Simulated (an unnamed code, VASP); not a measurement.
## Ge5Br in VASP and in the unnamed code

Contents of INCAR:

```
SYSTEM = Ge5Br
PREC = Accurate ; ENCUT = 600
EDIFF = 1E-6 ; ISMEAR = 0
SIGMA = 0.1 ; LREAL = .False.
LASPH = .True. ; NELM = 60
ALGO = Fast ; ISIF = 3
LWAVE = .False. ; LCHARG = .False.
GGA = PE ; IBRION = 2
NSW = 90 ; EDIFFG = -0.04
```

Contents of KPOINTS:

```
Automatic mesh
0
Gamma
  3 3 4
  0 0 0
```

Contents of POSCAR:

```
Ge5Br
1.0
    5.8700226700      0.0000000000      0.0000000000
   -2.9350113400      5.0835887500      0.0000000000
    0.0000000000      0.0000000000      5.3176988000
Ge Br
5 1
Direct
    0.3333333300      0.6666666700      0.5000000000
    0.0000000000      0.6884842500      0.0000000000
    0.6884842500      0.0000000000      0.0000000000
    0.3115157500      0.3115157500      0.0000000000
    0.6666666700      0.3333333300      0.5000000000
    0.0000000000      0.0000000000      0.5000000000
```

Input for the unnamed code:

```yaml
crystal:
  lattice:
    - [5.87002267, 0.0, 0.0]
    - [-2.93501134, 5.08358875, 0.0]
    - [0.0, 0.0, 5.3176988]
  atoms:
    - { symbol: Ge, position: [0.33333333, 0.66666667, 0.5] }
    - { symbol: Ge, position: [0.0, 0.68848425, 0.0] }
    - { symbol: Ge, position: [0.68848425, 0.0, 0.0] }
    - { symbol: Ge, position: [0.31151575, 0.31151575, 0.0] }
    - { symbol: Ge, position: [0.66666667, 0.33333333, 0.5] }
    - { symbol: Br, position: [0.0, 0.0, 0.5] }
basis:
  ecutwfc: 420
kpoints:
  mp_grid: { grid: [3, 3, 4] }
hamiltonian:
  xc: pbe
scf:
  occupations: { method: gaussian, width: 0.1 }
  lower_state_search: "off"
output:
  forces: true
  stress: true
  eigenvalues: true
relax:
  adjacent_minimum: "off"
  f_tol: 0.04
  max_steps: 70
  cell: { stress_tol: 0.4 }
```

Change from the starting cell: species swapped into the La5Mg type (P-62m, No. 189).

Alike in both runs: task relaxation of cell and atoms; functional PBE; k mesh 3 × 3 × 4; occupations gaussian, width 0.1 eV; no spin polarisation.

|  | VASP | unnamed code |
| --- | --- | --- |
| version | VASP 6.6.1 | unnamed code |
| potentials or method | VASP PAW PBE potentials, release 64 (Ge_d, Br) | scalar-relativistic, plane waves, PAW |
| plane-wave cutoff (eV) | 600 | 420 |
| valence electrons in the cell | 77 | 77 |

```csv
,VASP,unnamed code,unnamed code less VASP
"gap on the k mesh at the Fermi level, each at its own relaxed structure (eV)",none,none,-
relaxed volume (Å³/atom),21.49,21.56,+0.069
relaxed length of the cell vector where the two differ most in proportion (Å),4.671,4.676,+0.0055
```

A gap of «none» marks a metal or a gap that the smearing closes.

The k mesh is coarse, so the values compare programs but aren't converged. Noted on VASP's run: the volume moved by over 15 %.

Run times:

- unnamed code: 61 s of wall time on 1 thread of an Intel Xeon Platinum 8259CL (Skylake/Cascade Lake), started by `dft run input.yaml --threads 1 --pin off --max-ram 2560MiB --backend cpu --events-out ev --progress --plain --runs-dir out`.

Each run was timed once on a shared host, so it is rough. The unnamed code's time covers its whole relaxation, of 8 steps. The unnamed code was a development build.
